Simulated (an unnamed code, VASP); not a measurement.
MgO: VASP beside the unnamed code

```
Mg O
1.0
     3.48410    0.00000    0.00000
    -1.74205    3.01732    0.00000
     0.00000    0.00000    4.18569
Mg O
2 2
Direct
  0.66667 0.33333 0.75000
  0.33333 0.66667 0.25000
  0.69152 0.38305 0.25000
  0.35819 0.71638 0.75000
```

Change from the starting cell: all O atoms moved -0.150 Å, as atom 3 towards its neighbour atom 2 (Mg) at 2.012 Å.

Alike in both runs: task single point; functional r2SCAN; k mesh 6 × 6 × 6; occupations gaussian, width 0.05 eV; no spin polarisation.

|  | VASP | unnamed code |
| --- | --- | --- |
| version | VASP 6.6.1 | unnamed code |
| potentials or method | VASP PAW PBE potentials, release 64 (Mg_sv, O) | scalar-relativistic, plane waves, PAW |
| plane-wave cutoff (eV) | 920 | 500 |
| valence electrons in the cell | 32 | 32 |

|  | VASP | unnamed code | unnamed code less VASP |
| --- | --- | --- | --- |
| gap on the k mesh at the Fermi level (eV) | 4.08 | 4.07 | -0.006 |
| least direct gap on the mesh (eV) | 4.08 | 4.07 | -0.006 |
| pressure (GPa) | 2.6 | 2.0 | -0.55 |
| traceless stress, the component that is largest in VASP (GPa) | 2.62 | 2.54 | -0.081 |
| rms of the force components (eV/Å) | 0.886 | 0.862 | -0.0245 |

VASP's potentials were made for PBE, not for r2SCAN. Atom by atom the forces differ by 0.024 eV/Å (rms over components). With one functional, cell and mesh, what is left measures potentials, basis and numerics.

Time and hardware:

- unnamed code: 9.9 s of wall time on 1 thread of an Arm Neoverse V2, started by `dft run input.yaml --threads 1 --pin off --max-ram 2560MiB --backend cpu --events-out ev --progress --plain --runs-dir out`.

Each run was timed once on a host shared with other jobs, which can slow it. A run may also have computed things that aren't shown. The unnamed code was a development build.
